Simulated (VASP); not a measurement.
Wanted: the native input for a VASP 6.6.1 run.

- Task: single point
- Functional: PBE
- Potentials or basis: VASP PAW PBE potentials, release 64 (Be, Te)
- Cutoff: 450 eV
- k mesh: 2 × 2 × 2
- Occupations: methfessel-paxton, width 0.15 eV
- Spin: no spin polarisation
- Dipole correction: no
- Further INCAR settings: LREAL = Auto; ALGO = Normal; EDIFF = 1e-06; NBANDS = 44

The structure of Be7Te8 (a cell with a defect) lies in POSCAR:

```
Be7Te8
1.0
    0.0000000000      5.5810420000      5.5810420000
    5.5810420000      0.0000000000      5.5810420000
    5.5810420000      5.5810420000      0.0000000000
Be Te
7 8
Direct
    0.0032012839     -0.0277717853      0.0318751409
    0.0010678114      0.5285356211     -0.0150341997
   -0.0663208591      0.3173669899      0.4418774308
    0.4922963310      0.0214761867     -0.0117858816
    0.5347140373     -0.0251486192      0.5011113516
    0.5067951469      0.4855148913      0.0088410014
    0.4880043906      0.5321825208      0.4986950466
    0.1174257424      0.1544471445      0.1087927667
    0.1534237693      0.0347857085      0.6518984269
    0.1300611069      0.5886023614      0.1678633667
    0.1212477885      0.7130206151      0.6182533656
    0.6325723763      0.1124687827      0.1309759002
    0.6165777824      0.1583852084      0.6121042450
    0.6186311624      0.6441832009      0.1164084592
    0.6676010501      0.5915301300      0.6327702784
```

One way to write it, as run:

INCAR

```
  PREC = Accurate
  ENCUT = 450
  EDIFF = 1E-6
  ISMEAR = 1
  SIGMA = 0.15
  LREAL = Auto
  LASPH = True
  NELM = 120
  ALGO = Normal
  ISIF = 2
  LWAVE = False
  LCHARG = True
  GGA = PE
  LELF = True
  LVHAR = True
  NBANDS = 44
  GGA_COMPAT = False
```

KPOINTS

```
regular mesh
0
Gamma
  2 2 2
```

Potentials or basis: VASP PAW PBE potentials, release 64 (Be, Te).

Run with:

```bash
$ cat potpaw_PBE.64/Be/POTCAR potpaw_PBE.64/Te/POTCAR > POTCAR
$ mpirun -np 1 vasp_std > vasp.out
```

Results of the run:

```
Pressure               : 1.4 GPa
Largest force          : 0.023 eV/Å
Band gap on the k mesh : 0.74 eV
```

Caveat: the k points lie up to 0.49 Å⁻¹ apart; spin-orbit coupling is left out, which moves the levels of the heavy elements.

Run time: 3.3 min on 1 thread of Intel(R) Xeon(R) Platinum 8559C (Emerald Rapids), with other jobs on the host, peak memory 0.42 GiB.
